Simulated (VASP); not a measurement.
Here is a VASP 6.6.1 calculation.

The input INCAR:

```
SYSTEM = BRu4
PREC = Accurate
ENCUT = 500
EDIFF = 1E-6
ISMEAR = 0
SIGMA = 0.2
LREAL = .FALSE.
LASPH = .TRUE.
NELM = 120
ALGO = Normal
ISIF = 2
LWAVE = .FALSE.
LCHARG = .TRUE.
GGA = PE
LELF = .TRUE.
LVHAR = .TRUE.
NBANDS = 38
GGA_COMPAT = .FALSE.
```

File KPOINTS:

```
regular mesh
0
G
  5 5 3
  0 0 0
```

The input POSCAR:

```
BRu4
1.0
    4.0616563230      0.0000000030      0.0000000000
   -2.0308281641      3.5174975557      0.0000000000
    0.0000000000      0.0000000000      6.9600587226
B Ru
1 4
Direct
    0.0000000000      0.0000000000      0.0000000000
    0.6666666667      0.3333333333      0.3511756035
    0.6666666667      0.3333333333      0.6488243965
    0.6666666667      0.3333333333      0.0000000000
    0.3333333333      0.6666666667      0.0000000000
```

Potentials or basis: VASP PAW PBE potentials, release 64 (B, Ru_pv).

Run with:

```sh
$ cat potpaw_PBE.64/B/POTCAR potpaw_PBE.64/Ru_pv/POTCAR > POTCAR
$ mpirun -np 1 vasp_std > vasp.out
```

Question: What does it give for the largest force?

Answer: 0.834 eV/Å.

Question: Predict the band gap on the k mesh.

Answer: Zero (an odd number of electrons rules out a gap without spin polarisation).

Stress tensor (GPa, compression positive):
```
-0.31  0.00  0.00
 0.00 -0.31  0.00
 0.00  0.00  2.04
```

The PBE single point behind this (5 atoms in its input) needed 52 s on one MPI rank of Intel Xeon (Emerald Rapids). The host was shared, so the time is rough.
